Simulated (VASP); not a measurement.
# BaNbI6 (Fm-3m) in VASP: a series of runs, part 2 of 2

VASP 6.6.1.

## (4) Relaxation of cell and atoms, PBE

This run uses another cell than the first one, of 68.66 Å³/atom.

INCAR reads:

```
  PREC = Accurate
  ENCUT = 600
  EDIFF = 1E-7
  ISMEAR = 0
  SIGMA = 0.1
  LREAL = False
  LASPH = True
  NELM = 80
  ALGO = Normal
  ISIF = 3
  LWAVE = False
  LCHARG = False
  GGA = PE
  IBRION = 2
  NSW = 90
  EDIFFG = -0.04
```

KPOINTS reads:

```
regular mesh
0
Gamma
  2 2 2
```

POSCAR reads:

```
BaNbI6
1.0
    0.0000000000      6.5000000000      6.5000000000
    6.5000000000      0.0000000000      6.5000000000
    6.5000000000      6.5000000000      0.0000000000
Ba Nb I
1 1 6
Direct
    0.0000000000      0.0000000000      0.0000000000
    0.5000000000      0.5000000000      0.5000000000
    0.7434734600      0.2565265400      0.2565265400
    0.2565265400      0.7434734600      0.2565265400
    0.2565265400      0.2565265400      0.7434734600
    0.2565265400      0.7434734600      0.7434734600
    0.7434734600      0.2565265400      0.7434734600
    0.7434734600      0.7434734600      0.2565265400
```

Potentials or basis: VASP PAW PBE potentials, release 64 (Ba_sv, Nb_sv, I).

Started as:

```console
> cat potpaw_PBE.64/Ba_sv/POTCAR potpaw_PBE.64/Nb_sv/POTCAR potpaw_PBE.64/I/POTCAR > POTCAR
> mpirun -np 1 vasp_std > vasp.out
```

OUTCAR:

```text
PREC = Accurate
   ENCUT = 600
   EDIFF = 1E-7
   ISMEAR = 0
   LREAL = False
   LASPH = True
   NELM = 80
   ISIF = 3
   GGA = PE
   IBRION = 2
   NSW = 90
   EDIFFG = -0.04

 ion  position               nearest neighbor table
   1  0.000  0.000  0.000-   3 3.33   4 3.33   5 3.33   6 3.33   7 3.33   8 3.33
   2  0.500  0.500  0.500-   3 3.17   4 3.17   5 3.17   6 3.17   7 3.17   8 3.17
   3  0.743  0.257  0.257-   2 3.17   1 3.33
   4  0.257  0.743  0.257-   2 3.17   1 3.33
   5  0.257  0.257  0.743-   2 3.17   1 3.33
   6  0.257  0.743  0.743-   2 3.17   1 3.33
   7  0.743  0.257  0.743-   2 3.17   1 3.33
   8  0.743  0.743  0.257-   2 3.17   1 3.33

  LATTYP: Found a face centered cubic cell.
 ALAT       =    13.0000000000

  Lattice vectors:

 A1 = (   0.0000000000,   6.5000000000,   6.5000000000)
 A2 = (   6.5000000000,   0.0000000000,   6.5000000000)
 A3 = (   6.5000000000,   6.5000000000,   0.0000000000)

Analysis of symmetry for initial positions (statically):
=====================================================================
 Subroutine PRICEL returns:
 Original cell was already a primitive cell.

 Routine SETGRP: Setting up the symmetry group for a
 face centered cubic supercell.

 Subroutine GETGRP returns: Found 48 space group operations
 (whereof 48 operations were pure point group operations)
 out of a pool of 48 trial point group operations.

The static configuration has the point symmetry O_h .

Analysis of symmetry for dynamics (positions and initial velocities):
=====================================================================
 Subroutine PRICEL returns:
 Original cell was already a primitive cell.

 Routine SETGRP: Setting up the symmetry group for a
 face centered cubic supercell.

 Subroutine GETGRP returns: Found 48 space group operations
 (whereof 48 operations were pure point group operations)
 out of a pool of 48 trial point group operations.

The dynamic configuration has the point symmetry O_h .

 Subroutine INISYM returns: Found 48 space group operations
 (whereof 48 operations are pure point group operations),
 and found     1 'primitive' translations

----------------------------------------------------------------------------------------

                                     Primitive cell

  volume of cell :     549.2500

  direct lattice vectors                    reciprocal lattice vectors
     0.000000000  6.500000000  6.500000000    -0.076923077  0.076923077  0.076923077
     6.500000000  0.000000000  6.500000000     0.076923077 -0.076923077  0.076923077
     6.500000000  6.500000000  0.000000000     0.076923077  0.076923077 -0.076923077

  length of vectors
     9.192388155  9.192388155  9.192388155     0.133234678  0.133234678  0.133234678

  position of ions in fractional coordinates (direct lattice)
     0.000000000  0.000000000  0.000000000
     0.500000000  0.500000000  0.500000000
     0.743473460  0.256526540  0.256526540
     0.256526540  0.743473460  0.256526540
     0.256526540  0.256526540  0.743473460
     0.256526540  0.743473460  0.743473460
     0.743473460  0.256526540  0.743473460
     0.743473460  0.743473460  0.256526540

  ion indices of the primitive-cell ions
   primitive index   ion index
                 1           1
                 2           2
                 3           3
                 4           4
                 5           5
                 6           6
                 7           7
                 8           8

----------------------------------------------------------------------------------------

 KPOINTS: regular mesh

Automatic generation of k-mesh.
 Grid dimensions read from file:
 generate k-points for:    2    2    2

 Generating k-lattice:

  Cartesian coordinates                     Fractional coordinates (reciprocal lattice)
    -0.038461538  0.038461538  0.038461538     0.500000000  0.000000000  0.000000000
     0.038461538 -0.038461538  0.038461538     0.000000000  0.500000000  0.000000000
     0.038461538  0.038461538 -0.038461538     0.000000000  0.000000000  0.500000000

  Length of vectors
     0.066617339  0.066617339  0.066617339

  Shift w.r.t. Gamma in fractional coordinates (k-lattice)
     0.000000000  0.000000000  0.000000000

 Subroutine IBZKPT returns following result:
 ===========================================

 Found      3 irreducible k-points:

 Following reciprocal coordinates:
            Coordinates               Weight
  0.000000  0.000000  0.000000      1.000000
  0.500000  0.000000  0.000000      4.000000
  0.500000  0.500000  0.000000      3.000000
   k-points           NKPTS =      3   k-points in BZ     NKDIM =      3   number of bands    NBANDS=     39
   number of dos      NEDOS =    301   number of ions     NIONS =      8
   total plane-waves  NPLWV = 512000
   dimension x,y,z NGX =    80 NGY =   80 NGZ =   80
   dimension x,y,z NGXF=   160 NGYF=  160 NGZF=  160
   ions per type =               1   1   6
   NGX,Y,Z   is equivalent  to a cutoff of  14.47, 14.47, 14.47 a.u.
   NGXF,Y,Z  is equivalent  to a cutoff of  28.94, 28.94, 28.94 a.u.
 SYSTEM =  unknown system
   PREC   = accura    normal or accurate (medium, high low for compatibility)
   ISTART =      0    job   : 0-new  1-cont  2-samecut
   ICHARG =      2    charge: 1-file 2-atom 10-const
   ISPIN  =      1    spin polarized calculation?
   LNONCOLLINEAR =      F non collinear calculations
   LSORBIT =      F    spin-orbit coupling
   LASPH  =      T    aspherical Exc in radial PAW
   ENCUT  =  600.0 eV  44.10 Ry    6.64 a.u.  18.36 18.36 18.36*2*pi/ulx,y,z
   NELM   =     80;   NELMIN=  2; NELMDL= -5     # of ELM steps
   EDIFF  = 0.1E-06   stopping-criterion for ELM
   LREAL  =      F    real-space projection
   EDIFFG = -.4E-01   stopping-criterion for IOM
   NSW    =     90    number of steps for IOM
   IBRION =      2    ionic relax: 0-MD 1-quasi-New 2-CG
   NFREE  =      1    steps in history (QN), initial steepest desc. (CG)
   ISIF   =      3    stress and relaxation
   ISYM   =      2    0-nonsym 1-usesym 2-fastsym
   POTIM  = 0.5000    time-step for ionic-motion
   TEBEG  =    0.0;   TEEND  =   0.0 temperature during run
   PSTRESS=    0.0 pullay stress
   NELECT =      65.0000    total number of electrons
   NUPDOWN=      -1.0000    fix difference up-down
   EMIN   =  10.00;   EMAX   =-10.00  energy-range for DOS
   EFERMI =   0.00;   METHOD = LEGACY
   ISMEAR =     0;   SIGMA  =   0.10  broadening in eV -4-tet -1-fermi 0-gaus
   EFERMI_NEDOS =   21; number of points for ismear=-14 and -15
   IALGO  =     38    algorithm
   IMIX   =      4    mixing-type and parameters
     AMIX     =   0.40;   BMIX     =  1.00
     AMIX_MAG =   1.60;   BMIX_MAG =  1.00
  volume/ion in A,a.u.               =      68.66       463.32
  Fermi-wavevector in a.u.,A,eV,Ry     =   0.803753  1.518873  8.789620  0.646019
  Thomas-Fermi vector in A             =   1.911680
   LORBIT       =      0    0 simple, 1 ext, 2 COOP (PROOUT), +10 PAW based schemes
   GGA     = PE    functional components
   LHFCALC =     F    Hartree Fock is set to
   AEXX    =    0.0000 exact exchange contribution
   IVDW    =     0    specifies the selected vdW correction
   LEPSILON=     F    determine dielectric tensor
   LRPA    =     F    only Hartree local field effects (RPA)
 conjugate gradient relaxation of ions
 non-spin polarized calculation
 Gauss-broadening in eV      SIGMA  =   0.10
  energy-cutoff  :      600.00
  volume of cell :      549.25
 maximum number of plane-waves:     18366
 NGX is ok and might be reduce to    80

--------------------------------------- Ionic step        1  -------------------------------------------

 number of electron      64.9999995 magnetization

 Free energy of the ion-electron system (eV)
  ---------------------------------------------------
  ext. energy  EPLUGINS =         0.00000000
  ---------------------------------------------------
  free energy    TOTEN  =       -25.36012457 eV

  energy without entropy =      -25.30121425  energy(sigma->0) =      -25.33066941

 E-fermi :  -0.7132     XC(G=0):  -5.9106

 val. band max:       -0.7288156020   @ k =   0.5000   0.5000   0.0000
 cond. band min:      -0.6090406251   @ k =   0.5000   0.0000   0.0000
 fundamental gap:      0.1197749769
 Fermi energy:        -0.7131756421

 k-point     1 :       0.0000    0.0000    0.0000
  band No.  band energies     occupation
      1     -57.5215      2.00000
      2     -33.4397      2.00000
      3     -33.4397      2.00000
      4     -33.4397      2.00000
      5     -28.3120      2.00000
      6     -13.7582      2.00000
[... 448 lines left out ...]
  energy  without entropy=      -27.6049200122  energy(sigma->0) =      -27.62524526

--------------------------------------- Ionic step        9  -------------------------------------------

 number of electron      64.9999998 magnetization

 Free energy of the ion-electron system (eV)
  ---------------------------------------------------
  ext. energy  EPLUGINS =         0.00000000
  ---------------------------------------------------
  free energy    TOTEN  =       -27.64620516 eV

  energy without entropy =      -27.60549741  energy(sigma->0) =      -27.62585129

 E-fermi :   0.7032     XC(G=0):  -6.2997

 val. band max:        0.6765831333   @ k =   0.0000   0.0000   0.0000
 cond. band min:       0.8727628851   @ k =   0.5000   0.0000   0.0000
 fundamental gap:      0.1961797518
 Fermi energy:         0.7032496041

 k-point     1 :       0.0000    0.0000    0.0000
  band No.  band energies     occupation
      1     -55.8057      2.00000
      2     -31.8127      2.00000
      3     -31.8127      2.00000
      4     -31.8127      2.00000
      5     -27.7951      2.00000
      6     -13.1234      2.00000
[... 150 lines left out ...]
  FREE ENERGIE OF THE ION-ELECTRON SYSTEM (eV)
  ---------------------------------------------------
  free  energy   TOTEN  =       -27.6462051627 eV

  energy  without entropy=      -27.6054974077  energy(sigma->0) =      -27.62585129

 reached required accuracy - stopping structural energy minimisation
```

It took 35 min on 1 thread of Oxide Virtual Turin-like, shared host; peak memory 1.1 GiB.

What came out:

* Free energy: -27.6462 eV
* Relaxed volume: 60.15 Å³/atom
* Relaxed cell: a = 8.796 Å, b = 8.796 Å, c = 8.796 Å, α = 60.00°, β = 60.00°, γ = 60.00°
* Space group after relaxing (to 0.1 Å): Fm-3m (No. 225)
* Energy gained by relaxing: 285.8 meV/atom
* Ionic steps: 9
* Pressure after relaxing: 0.0 GPa
* Largest force after relaxing: 0.029 eV/Å
* Band gap on the k mesh: zero (an odd number of electrons rules out a gap without spin polarisation)

Forces in eV/Å, atoms in the order of the input:
```
Ba   0.000  0.000  0.000
Nb   0.000  0.000  0.000
I    0.029  0.000  0.000
I    0.000  0.029  0.000
I    0.000  0.000  0.029
I   -0.029  0.000  0.000
I    0.000 -0.029  0.000
I    0.000  0.000 -0.029
```

The path:
```tsv
step	energy change (eV)	largest force (eV/Å)	pressure (GPa)	volume (Å³)
1	0.0000	1.7959	-2.41	549.25
2	-1.6722	1.3653	-0.63	471.04
3	-1.8925	0.7777	1.32	435.58
4	-1.8977	0.8658	1.03	439.65
5	-2.1782	0.2750	0.80	453.20
6	-2.2467	0.1836	0.78	464.64
7	-2.2713	0.1766	-0.41	490.52
8	-2.2854	0.0477	0.01	480.46
9	-2.2861	0.0290	0.00	481.24
```

Final structure:
```
Ba Nb I
1.0
     0.00000    6.21979    6.21979
     6.21979    0.00000    6.21979
     6.21979    6.21979    0.00000
Ba Nb I
1 1 6
Direct
  0.00000 0.00000 0.00000
  0.50000 0.50000 0.50000
  0.72478 0.27522 0.27522
  0.27522 0.72478 0.27522
  0.27522 0.27522 0.72478
  0.27522 0.72478 0.72478
  0.72478 0.27522 0.72478
  0.72478 0.72478 0.27522
```

Levels at points of the mesh, in eV from the Fermi level:
| k point | band 31 | band 32 | band 33 | band 34 | band 35 | band 36 |
| --- | --- | --- | --- | --- | --- | --- |
| (0.00, 0.00, 0.00) | -1.10 | -1.10 | -0.03 | -0.03 | -0.03 | 1.51 |
| (0.50, 0.00, 0.00) | -1.35 | -1.28 | 0.17 | 0.23 | 0.23 | 2.17 |
| (0.50, 0.50, 0.00) | -1.64 | -1.11 | -0.03 | 0.37 | 0.37 | 1.36 |

Caveat: the k points lie up to 0.44 Å⁻¹ apart in the final cell, too coarse for converged energies and pressures of a metal; spin-orbit coupling is left out, which moves the levels of the heavy elements; an odd number of electrons without spin polarisation forces a metal; a magnetic or distorted state may lie lower.

## (5) Relaxation of cell and atoms, PBE

INCAR reads:

```
PREC     = Accurate       # precision mode
ENCUT    = 600            # plane-wave cutoff, eV
EDIFF    = 1E-6           # SCF threshold, eV
ISMEAR   = 0              # smearing method
SIGMA    = 0.1            # smearing width, eV
LREAL    = False          # projectors in reciprocal space
LASPH    = True           # aspherical terms in the spheres
NELM     = 60             # most SCF steps
ALGO     = Fast           # electronic algorithm
ISIF     = 3              # what is computed and relaxed
LWAVE    = False          # write WAVECAR
LCHARG   = False          # write CHGCAR
GGA      = PE             # functional
IBRION   = 2              # ionic algorithm
NSW      = 90             # ionic steps
EDIFFG   = -0.04          # ionic threshold
```

KPOINTS reads:

```
Automatic mesh
0
Gamma
  4 4 4
```

POSCAR reads:

```
BaNbI6
1.0
    0.0000000000      6.2096375598      6.2096375598
    6.2096375598      0.0000000000      6.2096375598
    6.2096375598      6.2096375598      0.0000000000
Ba Nb I
1 1 6
Direct
    0.0000000000      0.0000000000      0.0000000000
    0.5000000000      0.5000000000      0.5000000000
    0.7251010567      0.2748989433      0.2748989433
    0.2748989433      0.7251010567      0.2748989433
    0.2748989433      0.2748989433      0.7251010567
    0.2748989433      0.7251010567      0.7251010567
    0.7251010567      0.2748989433      0.7251010567
    0.7251010567      0.7251010567      0.2748989433
```

Started as:

```console
> cat potpaw_PBE.64/Ba_sv/POTCAR potpaw_PBE.64/Nb_sv/POTCAR potpaw_PBE.64/I/POTCAR > POTCAR
> mpirun -np 1 vasp_std > vasp.out
```

It took 22 min on 1 thread of Oxide Virtual Turin-like, shared host; peak memory 0.79 GiB.

The run converged. Its results:

```
Free energy                  : -27.6344 eV
Pressure after relaxing      : 0.1 GPa
Largest force after relaxing : 0.025 eV/Å
Band gap on the k mesh       : zero (an odd number of electrons rules out a gap without spin polarisation)
```

Forces in eV/Å, atoms in the order of the input:
```
Ba   0.000  0.000  0.000
Nb   0.000  0.000  0.000
I    0.025  0.000  0.000
I    0.000  0.025  0.000
I    0.000  0.000  0.025
I   -0.025  0.000  0.000
I    0.000 -0.025  0.000
I    0.000  0.000 -0.025
```

Final structure:
```cif
data_structure
_symmetry_space_group_name_H-M 'P 1'
_symmetry_Int_Tables_number 1
_cell_length_a 8.7818
_cell_length_b 8.7818
_cell_length_c 8.7818
_cell_angle_alpha 60.000
_cell_angle_beta 60.000
_cell_angle_gamma 60.000
_cell_volume 478.88
loop_
_atom_site_label
_atom_site_type_symbol
_atom_site_fract_x
_atom_site_fract_y
_atom_site_fract_z
_atom_site_occupancy
Ba1 Ba 0.00000 0.00000 0.00000 1
Nb1 Nb 0.50000 0.50000 0.50000 1
I1 I 0.72510 0.27490 0.27490 1
I2 I 0.27490 0.72510 0.27490 1
I3 I 0.27490 0.27490 0.72510 1
I4 I 0.27490 0.72510 0.72510 1
I5 I 0.72510 0.27490 0.72510 1
I6 I 0.72510 0.72510 0.27490 1
```

Levels at points of the mesh, in eV from the Fermi level:
```tsv
k point	band 29	band 30	band 31	band 32	band 33	band 34	band 35	band 36
(0.00, 0.00, 0.00)	-1.67	-1.20	-1.20	-1.20	-0.11	-0.11	-0.11	1.43
(0.50, 0.00, 0.00)	-1.75	-1.45	-1.45	-1.37	0.09	0.15	0.15	2.13
(0.50, 0.50, 0.00)	-1.78	-1.74	-1.74	-1.20	-0.11	0.30	0.30	1.34
```

Caveat: the relaxation stopped at its first step, so nothing moved; spin-orbit coupling is left out, which moves the levels of the heavy elements; an odd number of electrons without spin polarisation forces a metal; a magnetic or distorted state may lie lower.

## (6) Overview

```csv
task,cell,k mesh,cutoff (eV),gap on the mesh (eV),pressure (GPa),largest force (eV/Å)
single point,"a = 8.782 Å, angles 60.0°, 8 atoms, atomic positions A",2 × 2 × 2,520,none,0.1,0.04
single point,"a = 9.192 Å, angles 60.0°, 8 atoms, atomic positions B",2 × 2 × 2,520,none,-2.4,1.80
relaxation of cell and atoms,"relaxed from a = 9.192 Å, angles 60.0°, 8 atoms, atomic positions B",2 × 2 × 2,600,none,0.0,0.03
relaxation of cell and atoms,"relaxed from a = 8.782 Å, angles 60.0°, 8 atoms, atomic positions A",4 × 4 × 4,600,none,0.1,0.03
```

Alike in all rows: level PBE; potentials or basis VASP PAW PBE potentials, release 64 (Ba_sv, Nb_sv, I); no spin polarisation; smearing gaussian 0.1 eV.

Caveats: some runs use coarse meshes; spin-orbit coupling is left out, which moves the levels of the heavy elements; an odd number of electrons without spin polarisation forces a metal; a magnetic or distorted state may lie lower; the relaxation stopped at its first step, so nothing moved (at least some runs).

Absolute energies hang on the potentials; compare differences alone.

The gap in the log of VASP goes by the Fermi energy; the results here count the filled bands.